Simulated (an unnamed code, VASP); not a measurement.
ZrSe2 in VASP and in the unnamed code

File INCAR:

```
SYSTEM = ZrSe2
ALGO = Normal
DIPOL = 0.5 0.5 0.346
EDIFF = 1E-6
ENCUT = 400
GGA_COMPAT = .FALSE.
IDIPOL = 3
ISIF = 2
ISMEAR = 0
LASPH = .TRUE.
LCHARG = .TRUE.
LDIPOL = .TRUE.
LELF = .TRUE.
LREAL = .FALSE.
LVACPOTAV = .TRUE.
LVHAR = .TRUE.
LWAVE = .FALSE.
NBANDS = 19
NELM = 120
NELMDL = -8
PREC = Accurate
SIGMA = 0.04
```

Contents of KPOINTS:

```
k-points
0
G
  12 12 1
  0 0 0
```

File POSCAR:

```
ZrSe2
1.0
    3.7564977994      0.0000000000      0.0000000000
   -1.8782488997      3.2532225236      0.0000000000
    0.0000000000      0.0000000000     26.3600000000
Se Zr
2 1
Direct
    0.3333333333      0.6666666667      0.2876825210
    0.6666666667      0.3333333333      0.4051095504
    0.0000000000      0.0000000000      0.3463033864
```

Input for the unnamed code:

```yaml
crystal:
  lattice:
    - [3.7564977994, 0.0, 0.0]
    - [-1.8782488997, 3.2532225236, 0.0]
    - [0.0, 0.0, 26.36]
  atoms:
    - { symbol: Se, position: [0.3333333333, 0.6666666667, 0.287682521] }
    - { symbol: Zr, position: [0.0, 0.0, 0.3463033864] }
    - { symbol: Se, position: [0.6666666667, 0.3333333333, 0.4051095504] }
basis:
  ecutwfc: 420
kpoints:
  mp_grid: { grid: [12, 12, 1] }
hamiltonian:
  xc: lda
  pseudopotentials: { kind: paw, paw: { folder: soft_1 } }
scf:
  occupations: { method: gaussian, width: 0.04 }
  n_extra_bands: 7
  max_iter: 160
output:
  forces: true
  eigenvalues: true
  write_density: true
  write_potential: true
  elf: true
  volumetric_format: npy
efield:
  axis: 3
  dipole_correction: true
```

Alike in both runs: task single point; functional LDA; k mesh 12 × 12 × 1; occupations gaussian, width 0.04 eV; no spin polarisation.

|  | VASP | unnamed code |
| --- | --- | --- |
| version | VASP 6.6.1 | unnamed code |
| potentials or method | VASP PAW LDA potentials, release 64 (Se, Zr_sv), cutoff 400 eV | scalar-relativistic, plane waves, PAW |
| valence electrons in the cell | 24 | 44 |

|  | VASP | unnamed code | unnamed code less VASP |
| --- | --- | --- | --- |
| gap on the k mesh at the Fermi level (eV) | 0.42 | 0.43 | +0.006 |
| least direct gap on the mesh (eV) | 1.03 | 1.05 | +0.012 |
| rms of the force components (eV/Å) | 0.016 | 0.016 | -0.0006 |

LDA's correlation is that of Perdew and Zunger in VASP and of Perdew and Wang (1992) in the unnamed code. VASP's potentials hold 24 valence electrons a cell and the unnamed code's 44, so a difference there can come from the potentials and not from the codes. The unnamed code's warnings: xc potential rough in thin density.

Run times:

|  | VASP | unnamed code |
| --- | --- | --- |
| wall time | not given | 4.8 s |
| run on | 1 core | 2 threads |
| processor | Intel Xeon 6975P-C (Granite Rapids) | Intel Xeon 6975P-C (Granite Rapids) |
| launch command | `mpirun -np 1 vasp_std > vasp.out` | `dft run input.yaml --threads 2 --pin off --max-ram 5120MiB --backend cpu --events-out ev --progress --plain --runs-dir out` |

Each time is that of a single run on a shared host, so it is rough. A time includes anything else that the run computed. The unnamed code was a development build.
